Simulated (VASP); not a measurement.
**Ag: single point with PBEsol**

Crystal: Ag.

```
CELL_PARAMETERS angstrom
-1.61287 1.61287 1.61287
1.61287 -1.61287 1.61287
1.61287 1.61287 -1.61287
ATOMIC_POSITIONS crystal
Ag 0.00000 0.00000 0.00000
```

This isn't the form of Ag at room conditions, which is fcc.

```yaml
Program: VASP 6.6.1
Task: single point
Functional: PBEsol
Potentials_or_basis: VASP PAW PBE potentials, release 64 (Ag)
Cutoff: 500 eV
k_mesh: 18 × 18 × 18
Occupations: gaussian, width 0.1 eV
Spin: no spin polarisation
Dipole_correction: no
Further_INCAR_settings: ALGO = Normal; EDIFF = 1e-06; NBANDS = 12
```

```json
{"Pressure": "-0.2 GPa", "Band gap on the k mesh": "zero (an odd number of electrons rules out a gap without spin polarisation)"}
```

Levels at points of the mesh, in eV from the Fermi level:
```csv
k point,band 4,band 5,band 6,band 7,band 8,band 9
"(0.00, 0.00, 0.00)",-4.95,-3.56,-3.56,18.01,18.01,18.01
"(0.50, 0.00, 0.00)",-3.43,-2.51,-0.16,4.25,13.37,14.60
"(0.50, 0.50, 0.50)",-2.77,-2.77,6.90,6.90,6.90,13.05
```

It took 19 s on 1 thread of Intel(R) Xeon(R) Processor (Emerald Rapids), with other jobs on the host, peak memory 0.15 GiB.

Caveat: the PAW data sets were made with another functional, which shifts forces and pressure a little.
